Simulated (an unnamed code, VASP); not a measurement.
TePdSe: VASP beside the unnamed code

INCAR

```
PREC = Accurate
ENCUT = 520
EDIFF = 1E-7
ISMEAR = 0
SIGMA = 0.01
LREAL = False
LASPH = True
NELM = 80
ALGO = Normal
ISIF = 2
LWAVE = False
LCHARG = True
LDIPOL = True
IDIPOL = 3
DIPOL = 0.5 0.5 0.296
GGA = PS
LELF = True
LVHAR = True
LVACPOTAV = True
NBANDS = 18
```

File KPOINTS:

```
Automatic mesh
0
Gamma
  6 6 1
```

The input POSCAR:

```
TePdSe
1.0
    3.8429870196      0.0000000000      0.0000000000
   -1.9214935098      3.3281243854      0.0000000000
    0.0000000000      0.0000000000     30.3684122128
Pd Se Te
1 1 1
Direct
    0.0000000000      0.0000000000      0.2978295464
    0.3333333333      0.6666666667      0.3402734781
    0.6666666667      0.3333333333      0.2509786902
```

Input for the unnamed code:

```yaml
crystal:
  lattice:
    - [3.8429870196, 0.0, 0.0]
    - [-1.9214935098, 3.3281243854, 0.0]
    - [0.0, 0.0, 30.3684122128]
  atoms:
    - { symbol: Pd, position: [0.0, 0.0, 0.2978295464] }
    - { symbol: Se, position: [0.3333333333, 0.6666666667, 0.3402734781] }
    - { symbol: Te, position: [0.6666666667, 0.3333333333, 0.2509786902] }
  periodic: [true, true, false]
kpoints:
  mp_grid: { grid: [6, 6, 1] }
hamiltonian:
  xc: pbesol
scf:
  occupations: { method: fixed }
  n_extra_bands: 4
output:
  forces: true
  stress: true
  eigenvalues: true
basis:
  xc_grid: 3
```

Alike in both runs: task single point; functional PBEsol; k mesh 6 × 6 × 1; no spin polarisation.

|  | VASP | unnamed code |
| --- | --- | --- |
| version | VASP 6.6.1 | unnamed code |
| potentials or method | VASP PAW PBE potentials, release 64 (Pd, Se, Te) | plane waves |
| plane-wave cutoff (eV) | 520 | 420 |
| occupations | gaussian, width 0.01 eV | fixed |
| valence electrons in the cell | 22 | 50 |

|  | VASP | unnamed code | unnamed code less VASP |
| --- | --- | --- | --- |
| gap on the k mesh at the Fermi level (eV) | 0.43 | 0.44 | +0.006 |
| rms of the force components (eV/Å) | 0.166 | 0.166 | -0.0004 |

VASP's potentials were made for PBE, not for PBEsol. Atom by atom the forces differ by 0.003 eV/Å (rms over components). VASP's potentials hold 22 valence electrons a cell and the unnamed code's 50, so a difference there can come from the potentials and not from the codes.

Neither program's run includes spin-orbit coupling.

Time and hardware:

|  | VASP | unnamed code |
| --- | --- | --- |
| wall time | not given | 4.8 s |
| run on | 1 core | 4 threads |
| processor | AMD EPYC 7R43 (Zen 3) | Arm Neoverse N1 |
| launch command | `mpirun -np 1 vasp_std > vasp.out` | `dft run input.yaml --threads 4 --pin off --max-ram 4608MiB --backend cpu --events-out ev --progress --plain --runs-dir out` |

Each time is that of a single run on a host shared with other jobs, which can slow it. A time includes anything else that the run computed. The unnamed code was a development build.
